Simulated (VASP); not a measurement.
Wanted: the native input for a VASP 6.6.1 run.

| Item | Value |
| --- | --- |
| Task | single point |
| Functional | PBEsol |
| Dispersion | D3(BJ) |
| Potentials or basis | VASP PAW PBE potentials, release 64 (Na_pv, H, F) |
| Cutoff | 520 eV |
| k mesh | 9 × 9 × 9 |
| Occupations | gaussian, width 0.05 eV |
| Spin | no spin polarisation |
| Dipole correction | no |
| Further INCAR settings | ALGO = Normal; EDIFF = 1e-07; NBANDS = 19 |

The structure of NaHF2 lies in POSCAR:

```
NaHF2
1.0
    1.8338500000      1.0587737912      4.2401666667
   -1.8338500000      1.0587737912      4.2401666667
    0.0000000000     -2.1175475823      4.2401666667
Na H F
1 1 2
Direct
    0.0000000000      0.0000000000      0.0000000000
    0.5000000000      0.5000000000      0.5000000000
    0.4168825606      0.4168825606      0.4168825606
    0.5831174394      0.5831174394      0.5831174394
```

One way to write it, as run:

INCAR

```
PREC = Accurate
ENCUT = 520
EDIFF = 1E-7
ISMEAR = 0
SIGMA = 0.05
LREAL = F
LASPH = T
NELM = 100
ALGO = Normal
ISIF = 2
LWAVE = F
LCHARG = F
GGA = PS
IVDW = 12
NBANDS = 19
```

KPOINTS

```
Automatic mesh
0
Gamma
  9 9 9
```

Potentials or basis: VASP PAW PBE potentials, release 64 (Na_pv, H, F).

Run with:

```bash
$ cat potpaw_PBE.64/Na_pv/POTCAR potpaw_PBE.64/H/POTCAR potpaw_PBE.64/F/POTCAR > POTCAR
$ mpirun -np 1 vasp_std > vasp.out
```

It gave:

```json
{
 "Pressure": "5.1 GPa",
 "Largest force": "3.191 eV/Å",
 "Band gap on the k mesh": "6.59 eV (least direct gap 6.60 eV)",
 "Dispersion energy per atom": "-0.067 eV"
}
```

Caveat: the stress differs along the axes, from -3 to 22 GPa; the PAW data sets were made with another functional, which shifts forces and pressure a little.

It took 110 s on 1 thread of AMD EPYC (Zen 3), with other jobs on the host, peak memory 0.22 GiB.
